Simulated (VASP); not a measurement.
Crystal: AlAs.

```
As Al
1.0
     0.00000    2.84914    2.84914
     2.84914    0.00000    2.84914
     2.84914    2.84914    0.00000
As Al
1 1
Direct
  0.75000 0.75000 0.75000
  0.00000 0.00000 0.00000
```

Base run:

* Program: VASP 6.6.1
* Functional: PBE exchange alone
* Potentials or basis: VASP PAW PBE potentials, release 64 (As, Al)
* Cutoff: 500 eV
* k mesh: 8 × 8 × 8
* Occupations: fermi-dirac, width 0.05 eV
* Spin: no spin polarisation

Its results: band gap on the k mesh 1.70 eV, indirect (least direct gap 2.01 eV); pressure 9.0 GPa.

After a change of settings the same cell gave: band gap on the k mesh 1.82 eV, indirect (least direct gap 2.54 eV); pressure -0.8 GPa. Which change was it?
A. functional from PBE exchange alone to PBEsol
B. functional from PBE exchange alone to RPBE; dispersion from none to D4
C. functional from PBE exchange alone to PBE; dispersion from none to D3(BJ)
D. functional from PBE exchange alone to r2SCAN; cutoff from 500 eV to 550 eV

D.

Caveats: the PAW data sets were made with another functional, which shifts forces and pressure a little (some runs).

Cost: 6 timed runs behind this (inputs of 2 atoms) took 15 to 35 s of wall time each (median 27 s), on one MPI rank of various AMD EPYC and Intel Xeon processors. Among them: PBEsol single point, 15 s; RPBE+D4 single point, 34 s. Launch command: `mpirun -np 1 vasp_std > vasp.out`. Each time covers all that its run computed. The hosts were shared with other jobs.
